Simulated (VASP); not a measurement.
CaO:

```
CELL_PARAMETERS angstrom
0.00000 2.39755 2.39755
2.39755 0.00000 2.39755
2.39755 2.39755 0.00000
ATOMIC_POSITIONS crystal
Ca 0.00000 0.00000 0.00000
O 0.50000 0.50000 0.50000
```

Base run:

```yaml
Program: VASP 6.6.1
Functional: HSE06
Potentials_or_basis: VASP PAW PBE potentials, release 64 (Ca_sv, O)
Cutoff: 520 eV
k_mesh: 6 × 6 × 6
Occupations: gaussian, width 0.01 eV
Spin: no spin polarisation
```

Its results: band gap on the k mesh 5.29 eV (least direct gap 5.72 eV); pressure 1.0 GPa.

Task: The run is repeated on the same cell with these changes: functional from HSE06 to r2SCAN; k mesh from 6 × 6 × 6 to 10 × 10 × 10. What comes out?

Result: Band gap on the k mesh 4.19 eV (least direct gap 4.56 eV); pressure 1.0 GPa.

Several settings changed at once.

Caveats: the PAW data sets were made with another functional, which shifts forces and pressure a little.

A k mesh can miss the band edges.

Wall-clock times with 2 atoms in the input: r2SCAN single point, 44 s; HSE06 single point, 13 min. They ran on one MPI rank of Intel Xeon 6975P-C (Granite Rapids). The times give a sense of scale, and aren't a controlled comparison. The hosts were shared, so the times are rough.
